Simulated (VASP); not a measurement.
Runs of VASP 6.6.1 on HfO2. The structure is that of space group I4/mmm (No. 139), or close to it. The cells are those of the table. 

```csv
cell,gap on the mesh (eV),pressure (GPa)
"a = 3.551, b = 3.551, c = 3.762 Å, angles 58.0, 58.0, 64.0°, 3 atoms",1.90,-17.6
"a = 3.764, b = 3.764, c = 3.906 Å, angles 58.7, 58.7, 62.5°, 3 atoms",2.39,-40.8
"a = 3.628, b = 3.628, c = 3.906 Å, angles 57.4, 57.4, 65.1°, 3 atoms",(a),-30.0
"a = 3.835, b = 3.835, c = 3.906 Å, angles 59.4, 59.4, 61.2°, 3 atoms",2.74,-44.1
"a = 3.620, b = 3.620, c = 3.762 Å, angles 58.7, 58.7, 62.6°, 3 atoms",2.51,(b)
```

Alike in all rows: task single point; level LDA; potentials or basis VASP PAW LDA potentials, release 64 (Hf_pv, O); no spin polarisation; k mesh 8 × 8 × 8; cutoff (eV) 600; smearing gaussian 0.05 eV.

Question: Estimate the missing entries.

Answer: (a) 1.31; (b) -26.2.

Caveats: spin-orbit coupling is left out, which moves the levels of the heavy elements; the stress differs along the axes, from -36 to 20 GPa (at least some runs); the stress differs along the axes, from -50 to -22 GPa (at least some runs); the stress differs along the axes, from -52 to 14 GPa (at least some runs); the stress differs along the axes, from -48 to -35 GPa (at least some runs); the stress differs along the axes, from -38 to -3 GPa (at least some runs).

A k mesh can miss the band edges, and the runs leave out spin-orbit coupling on Hf.

Time and hardware: 5 timed runs behind this (LDA single point; inputs of 3 atoms) needed 30 to 54 s of wall time each (median 49 s), on one MPI rank of Intel Xeon (Emerald Rapids) or Intel Xeon 8481C. Launch command: `mpirun -np 1 vasp_std > vasp.out`. The hosts were shared, so the times are rough.
